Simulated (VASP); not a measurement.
Here is a VASP 6.6.1 calculation.

Contents of POSCAR:

```
Bi
1.0
    2.2672586491      1.3090023913      4.1166667488
   -2.2672586491      1.3090023913      4.1166667488
    0.0000000000     -2.6180047827      4.1166667487
Bi
2
Direct
    0.2317091399      0.2317091399      0.2317091399
    0.7682908601      0.7682908601      0.7682908601
```

File INCAR.step1:

```
ALGO     = Normal         # electronic algorithm
EDIFF    = 1E-4           # SCF threshold, eV
ENCUT    = 520            # plane-wave cutoff, eV
GGA      = PE             # functional
ISMEAR   = -1             # smearing method
LASPH    = T              # aspherical terms in the spheres
LCHARG   = F              # write CHGCAR
LREAL    = F              # projectors in reciprocal space
LWAVE    = T              # write WAVECAR
NBANDS   = 22             # bands
NELM     = 100            # most SCF steps
PREC     = Accurate       # precision mode
SIGMA    = 0.2            # smearing width, eV
```

The input INCAR.step2:

```
ALGO     = Normal         # electronic algorithm
EDIFF    = 1E-7           # SCF threshold, eV
ENCUT    = 520            # plane-wave cutoff, eV
ISIF     = 2              # what is computed and relaxed
ISMEAR   = -1             # smearing method
ISTART   = 1            
LASPH    = T              # aspherical terms in the spheres
LCHARG   = T              # write CHGCAR
LELF     = T              # ELF
LMIXTAU  = T            
LREAL    = F              # projectors in reciprocal space
LVHAR    = T            
LWAVE    = F              # write WAVECAR
METAGGA  = R2SCAN         # meta-GGA
NBANDS   = 22             # bands
NELM     = 100            # most SCF steps
PREC     = Accurate       # precision mode
SIGMA    = 0.2            # smearing width, eV
```

The input KPOINTS:

```
k-points
0
Gamma
  9 9 9
```

Potentials or basis: VASP PAW PBE potentials, release 64 (Bi_d).

Run with:

```console
$ cat potpaw_PBE.64/Bi_d/POTCAR > POTCAR
$ cp INCAR.step1 INCAR
$ mpirun -np 1 vasp_std > vasp.out
$ cp INCAR.step2 INCAR
$ mpirun -np 1 vasp_std > vasp.out
```

Task: Estimate the pressure.

Result: 0.0 GPa.

Task: Estimate the largest force.

Result: 0.033 eV/Å.

Forces on the atoms (eV/Å):
```
Bi   0.000  0.000  0.033
Bi   0.000  0.000 -0.033
```

Caveat: the PAW data sets were made with another functional, which shifts forces and pressure a little.

The r2SCAN single point behind this (2 atoms in its input) took 5.1 min of wall time on one MPI rank of Intel Xeon Platinum 8488C (Sapphire Rapids). The host was shared with other jobs, which can slow a run.
